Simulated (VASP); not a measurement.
# GaN in VASP: a series of runs, part 2 of 2

VASP 6.6.1. Earlier steps stand in the parts before.

## Step 3: Single point, PBE+D3(BJ) (layers slid over each other)

INCAR reads:

```
SYSTEM = GaN
  PREC = Accurate
  ENCUT = 520
  EDIFF = 1E-6
  ISMEAR = 0
  SIGMA = 0.05
  LREAL = .False.
  LASPH = .True.
  NELM = 120
  ALGO = Normal
  ISIF = 2
  LWAVE = .False.
  LCHARG = .True.
  LDIPOL = .True.
  IDIPOL = 3
  DIPOL = 0.5 0.5 0.374
  GGA = PE
  IVDW = 12
  LELF = .True.
  LVHAR = .True.
  LVACPOTAV = .True.
  NBANDS = 26
  GGA_COMPAT = .False.
  NELMDL = -8
```

KPOINTS reads:

```
regular mesh
0
Gamma
  9 9 1
  0 0 0
```

POSCAR reads:

```
GaN
1.0
    3.2065727982      0.0000000000      0.0000000000
   -1.6032863991      2.7769735023      0.0000000000
    0.0000000000      0.0000000000     17.5000000000
Ga N
2 2
Direct
    0.3333333333      0.6666666667      0.2571428571
    0.5000000000      1.0000000000      0.4914285714
    0.6666666667      0.3333333333      0.2571428571
    0.1666666667      1.3333333333      0.4914285714
```

Potentials or basis: VASP PAW PBE potentials, release 64 (Ga_d, N).

Command:

```console
> cat potpaw_PBE.64/Ga_d/POTCAR potpaw_PBE.64/N/POTCAR > POTCAR
> mpirun -np 1 vasp_std > vasp.out
```

OUTCAR:

```text
SYSTEM = GaN
   PREC = Accurate
   ENCUT = 520
   EDIFF = 1E-6
   ISMEAR = 0
   LREAL = .False.
   LASPH = .True.
   NELM = 120
   ISIF = 2
   GGA = PE
   IVDW = 12
   NELMDL = -8
 IVDW          = 12

 ion  position               nearest neighbor table
   1  0.333  0.667  0.257-   3 1.85   3 1.85   3 1.85
   2  0.500  0.000  0.491-   4 1.85   4 1.85   4 1.85
   3  0.667  0.333  0.257-   1 1.85   1 1.85   1 1.85
   4  0.167  0.333  0.491-   2 1.85   2 1.85   2 1.85

[... 905 lines left out ...]
  Direction    XX          YY          ZZ          XY          YZ          ZX
  --------------------------------------------------------------------------------------
  -------------------------------------------------------------------------------------
  Total      -0.13394    -0.22954    -0.39736     0.00000     0.09303     0.00000
  in kB      -1.37710    -2.36001    -4.08546     0.00000     0.95654     0.00000
  external pressure =       -2.61 kB  Pullay stress =        0.00 kB

 VOLUME and BASIS-vectors are now :
 -----------------------------------------------------------------------------
  energy-cutoff  :      520.00
  volume of cell :      155.83
      direct lattice vectors                 reciprocal lattice vectors
     3.206572798  0.000000000  0.000000000     0.311859441  0.180052132  0.000000000
    -1.603286399  2.776973502  0.000000000     0.000000000  0.360104264  0.000000000
     0.000000000  0.000000000 17.500000000     0.000000000  0.000000000  0.057142857

 POSITION                                       TOTAL-FORCE (eV/Angst)
 -----------------------------------------------------------------------------------
     -0.00000      1.85132      4.50000        -0.000000     -0.015945      0.081607
      1.60329      0.00000      8.60000         0.000000      0.015945     -0.081607
      1.60329      0.92566      4.50000         0.000000     -0.006682      0.008016
      0.00000      0.92566      8.60000         0.000000      0.006682     -0.008016
 -----------------------------------------------------------------------------------
    total drift:                               -0.000000      0.000000     -0.000267

  FREE ENERGIE OF THE ION-ELECTRON SYSTEM (eV)
  ---------------------------------------------------
  free  energy   TOTEN  =       -23.3962610651 eV

  energy  without entropy=      -23.3962610651  energy(sigma->0) =      -23.39626107

 vacuum level on the upper side and lower side of the slab         2.999         2.999
```

It took 4.3 min on 1 thread of Intel Xeon 8259CL, shared host; peak memory 0.31 GiB.

Results:

```yaml
Free_energy: -23.3963 eV
Largest_force: 0.083 eV/Å
Band_gap_on_the_k_mesh: 1.86 eV (least direct gap 2.18 eV)
Dispersion_energy_per_atom: -0.118 eV
```

Forces on the atoms (eV/Å):
```
Ga   0.000 -0.016  0.082
Ga   0.000  0.016 -0.082
N    0.000 -0.007  0.008
N    0.000  0.007 -0.008
```

Caveat: the cell differs from its parent crystal (layers slid over each other).

## Step 4: Single point, PBE+D3(BJ) (layers slid over each other)

INCAR reads:

```
SYSTEM = GaN
PREC     = Accurate       ! precision mode
ENCUT    = 520            ! plane-wave cutoff, eV
EDIFF    = 1E-6           ! SCF threshold, eV
ISMEAR   = 0              ! smearing method
SIGMA    = 0.05           ! smearing width, eV
LREAL    = .False.        ! projectors in reciprocal space
LASPH    = .True.         ! aspherical terms in the spheres
NELM     = 120            ! most SCF steps
ALGO     = Normal         ! electronic algorithm
ISIF     = 2              ! what is computed and relaxed
LWAVE    = .False.        ! write WAVECAR
LCHARG   = .True.         ! write CHGCAR
LDIPOL   = .True.       
IDIPOL   = 3            
DIPOL    = 0.5 0.5 0.374
GGA      = PE             ! functional
IVDW     = 12             ! dispersion correction
LELF     = .True.         ! ELF
LVHAR    = .True.       
LVACPOTAV= .True.       
NBANDS   = 26             ! bands
GGA_COMPAT= .False.      
NELMDL   = -8
```

KPOINTS reads:

```
Automatic mesh
0
Gamma
  9 9 1
  0 0 0
```

POSCAR reads:

```
GaN
1.0
    3.2065727982      0.0000000000      0.0000000000
   -1.6032863991      2.7769735023      0.0000000000
    0.0000000000      0.0000000000     17.5000000000
Ga N
2 2
Direct
    0.3333333333      0.6666666667      0.2571428571
    0.6666666667      0.8333333333      0.4914285714
    0.6666666667      0.3333333333      0.2571428571
    0.3333333333      1.1666666667      0.4914285714
```

Command:

```console
> cat potpaw_PBE.64/Ga_d/POTCAR potpaw_PBE.64/N/POTCAR > POTCAR
> mpirun -np 1 vasp_std > vasp.out
```

It took 3.9 min on 1 thread of Intel Xeon 8259CL, shared host; peak memory 0.31 GiB.

It converged, with:

```
Free energy                : -23.3842 eV
Largest force              : 0.065 eV/Å
Band gap on the k mesh     : 1.80 eV (least direct gap 2.17 eV)
Dispersion energy per atom : -0.118 eV
```

Forces in eV/Å, atoms in the order of the input:
```
Ga  -0.009 -0.005  0.064
Ga   0.009  0.005 -0.064
N    0.017  0.010 -0.002
N   -0.017 -0.010  0.002
```

Levels at points of the mesh, in eV from the valence-band top:
| k point | band 14 | band 15 | band 16 | band 17 | band 18 | band 19 | band 20 | band 21 | band 22 | band 23 |
| --- | --- | --- | --- | --- | --- | --- | --- | --- | --- | --- |
| (0.00, 0.00, 0.00) | -2.35 | -0.38 | -0.37 | -0.37 | -0.37 | 1.80 | 2.63 | 4.73 | 5.12 | 5.92 |

Caveat: the cell differs from its parent crystal (layers slid over each other).

## Step 5: Single point, PBE+D3(BJ)

INCAR reads:

```
ALGO = Normal
DIPOL = 0.5 0.5 0.374
EDIFF = 1E-6
ENCUT = 520
GGA = PE
GGA_COMPAT = F
IDIPOL = 3
ISIF = 2
ISMEAR = 0
IVDW = 12
LASPH = T
LCHARG = F
LDIPOL = T
LREAL = F
LWAVE = F
NBANDS = 26
NELM = 120
NELMDL = -8
PREC = Accurate
SIGMA = 0.05
```

KPOINTS reads:

```
k-points
0
Gamma
  9 9 1
```

POSCAR reads:

```
GaN
1.0
    3.2065727982      0.0000000000      0.0000000000
   -1.6032863991      2.7769735023      0.0000000000
    0.0000000000      0.0000000000     17.5000000000
Ga N
2 2
Direct
    0.3333333333      0.6666666667      0.2571428571
    0.5000000000      1.0000000000      0.4914285714
    0.6666666667      0.3333333333      0.2571428571
    0.1666666667      1.3333333333      0.4914285714
```

Command:

```console
> cat potpaw_PBE.64/Ga_d/POTCAR potpaw_PBE.64/N/POTCAR > POTCAR
> mpirun -np 1 vasp_std > vasp.out
```

Run time: 4.2 min. Hardware: 1 thread of Intel Xeon 8259CL, shared host; peak memory 0.31 GiB.

It converged, with:

```yaml
Free_energy: -23.3963 eV
Largest_force: 0.083 eV/Å
Band_gap_on_the_k_mesh: 1.86 eV (least direct gap 2.18 eV)
Dispersion_energy_per_atom: -0.118 eV
```

Forces on the atoms (eV/Å):
```
Ga   0.000 -0.016  0.082
Ga   0.000  0.016 -0.082
N    0.000 -0.007  0.008
N    0.000  0.007 -0.008
```

Levels at points of the mesh, in eV from the valence-band top:
| k point | band 14 | band 15 | band 16 | band 17 | band 18 | band 19 | band 20 | band 21 | band 22 | band 23 |
| --- | --- | --- | --- | --- | --- | --- | --- | --- | --- | --- |
| (0.00, 0.00, 0.00) | -2.31 | -0.33 | -0.33 | -0.33 | -0.32 | 1.86 | 2.67 | 4.79 | 5.16 | 5.97 |

## Step 6: Summary

```csv
cell,gap on the mesh (eV),largest force (eV/Å)
"as given, atomic positions A",1.82,0.08
"as given, atomic positions B",1.86,0.08
"as given, atomic positions C",1.80,0.06
```

Alike in all rows: task single point; level PBE+D3(BJ); potentials or basis VASP PAW PBE potentials, release 64 (Ga_d, N); no spin polarisation; k mesh 9 × 9 × 1; cutoff (eV) 520; smearing gaussian 0.05 eV.

Absolute energies hang on the potentials; compare differences alone.
